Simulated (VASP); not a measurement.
Crystal: Sr.

```xyz
2
Lattice="4.3012 0.0000 0.0000 -2.1506 3.7249 0.0000 0.0000 0.0000 7.0446" Properties=species:S:1:pos:R:3 pbc="T T T"
Sr    0.0000    2.4833    1.7611
Sr    2.1506    1.2416    5.2834
```

This isn't the form of Sr at room conditions, which is fcc.

- Program: VASP 6.6.1
- Task: relaxation of cell and atoms
- Functional: PBEsol
- Potentials or basis: VASP PAW PBE potentials, release 64 (Sr_sv)
- Cutoff: 600 eV
- k mesh: 12 × 12 × 6
- Occupations: gaussian, width 0.1 eV
- Spin: no spin polarisation

At the start: pressure -0.8 GPa; volume 56.43 Å³/atom.

**Question.** How do energy, volume and symmetry change on relaxing?

**Answer.** Over 6 steps the energy falls by 10.2 meV/atom and the volume is 52.42 Å³/atom (-7.1 %); space group P6_3/mmc (No. 194, to 0.1 Å) before and after.

The path:
```tsv
step	energy change (eV)	largest force (eV/Å)	pressure (GPa)	volume (Å³)
1	0.0000	0.0000	-0.78	112.87
2	-0.0163	0.0000	-0.38	108.42
3	-0.0205	0.0000	0.04	104.55
4	-0.0205	0.0000	-0.01	104.89
5	-0.0205	0.0000	0.02	104.74
6	-0.0205	0.0000	0.01	104.85
```

Final structure:
```cif
data_structure
_symmetry_space_group_name_H-M 'P 1'
_symmetry_Int_Tables_number 1
_cell_length_a 4.1952
_cell_length_b 4.1952
_cell_length_c 6.8789
_cell_angle_alpha 90.000
_cell_angle_beta 90.000
_cell_angle_gamma 120.000
_cell_volume 104.85
loop_
_atom_site_label
_atom_site_type_symbol
_atom_site_fract_x
_atom_site_fract_y
_atom_site_fract_z
_atom_site_occupancy
Sr1 Sr 0.33333 0.66667 0.25000 1
Sr2 Sr 0.66667 0.33333 0.75000 1
```

Caveat: the PAW data sets were made with another functional, which shifts forces and pressure a little.

Time and hardware: the PBEsol cell relaxation behind this (2 atoms in its input) took 13 min (wall time) on one MPI rank of AMD EPYC 7R13 (Zen 3). Command: `mpirun -np 1 vasp_std > vasp.out`. The host was shared with other jobs, which can slow a run.
